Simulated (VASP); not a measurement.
## Si3N: single point with PBE+D3(BJ)

The system is Si3N, a slab with vacuum.

```
Si N
1.0
     3.81552    0.00000    0.00000
    -1.90776    3.30433    0.00000
     0.00000    0.00000   25.79138
Si N
6 2
Cartesian
  1.9078 1.1014 4.0000
  0.0000 2.2029 4.7967
  0.0000 2.2029 7.1565
  1.9078 1.1014 7.9186
  1.9078 1.1014 10.3097
  0.0000 2.2029 10.9914
  0.0000 3.3043 14.6914
  0.0000 3.3043 15.7914
```

```
Program                : VASP 6.6.1
Task                   : single point
Functional             : PBE
Dispersion             : D3(BJ)
Potentials or basis    : VASP PAW PBE potentials, release 64 (Si, N)
Cutoff                 : 520 eV
k mesh                 : 9 × 9 × 1
Occupations            : gaussian, width 0.05 eV
Spin                   : no spin polarisation
Dipole correction      : yes
Further INCAR settings : ALGO = Normal; EDIFF = 1e-06; NBANDS = 27
```

The largest force is 2.157 eV/Å, the band gap on the k mesh is zero (bands 17 and 18 overlap by 0.08 eV) and the dispersion energy per atom is -0.222 eV.

Forces in eV/Å, atoms in the order of the input:
```
Si   0.000  0.002  0.498
Si   0.000  0.001 -0.593
Si   0.000  0.003  0.119
Si   0.000 -0.005 -0.002
Si   0.000 -0.003  0.005
Si   0.000 -0.010 -0.009
N    0.000  0.023 -2.157
N    0.000 -0.010  2.140
```

Levels at points of the mesh, in eV from the Fermi level:
```csv
k point,band 14,band 15,band 16,band 17,band 18,band 19,band 20,band 21
"(0.00, 0.00, 0.00)",-0.65,-0.65,-0.02,-0.02,0.83,1.48,2.53,2.54
```

Wall time 9.6 min on 1 thread of Intel(R) Xeon(R) 6975P-C (Granite Rapids), with other jobs on the host, peak memory 0.48 GiB.

Caveat: the standard files for N, O and F lose accuracy on very short bonds.
